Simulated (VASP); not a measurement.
Write the native input for VASP 6.6.1 that does the following.

- Task: single point
- Functional: LDA
- Potentials or basis: VASP PAW LDA potentials, release 64 (Fe)
- Cutoff: 520 eV
- k mesh: 24 × 24 × 24
- Occupations: fermi-dirac, width 0.1 eV
- Spin: no spin polarisation
- Dipole correction: no
- Further INCAR settings: ALGO = Normal; EDIFF = 1e-06; NBANDS = 10

The structure of Fe lies in POSCAR:

```
Fe
1.0
   -1.3498227879      1.3498227879      1.3498227879
    1.3498227879     -1.3498227879      1.3498227879
    1.3498227879      1.3498227879     -1.3498227879
Fe
1
Direct
    0.0000000000      0.0000000000      0.0000000000
```

The input as run:

INCAR

```
PREC = Accurate ; ENCUT = 520
EDIFF = 1E-6 ; ISMEAR = -1
SIGMA = 0.1 ; LREAL = F
LASPH = T ; NELM = 80
ALGO = Normal ; ISIF = 2
LWAVE = F ; LCHARG = F
GGA = CA ; NBANDS = 10
```

KPOINTS

```
regular mesh
0
Gamma
  24 24 24
```

Potentials or basis: VASP PAW LDA potentials, release 64 (Fe).

Run with:

```bash
$ cat potpaw_LDA.64/Fe/POTCAR > POTCAR
$ mpirun -np 1 vasp_std > vasp.out
```

It gave:

```yaml
Pressure: -0.2 GPa
Band_gap_on_the_k_mesh: zero (band 4 reaches 8.51 eV, above the bottom of band 5 at 6.12 eV)
```

Caveat: the run has no spin polarisation.

Run time: 26 s on 1 thread of AMD EPYC 7R13 Processor (Zen 3), on a shared host, peak memory 0.12 GiB.
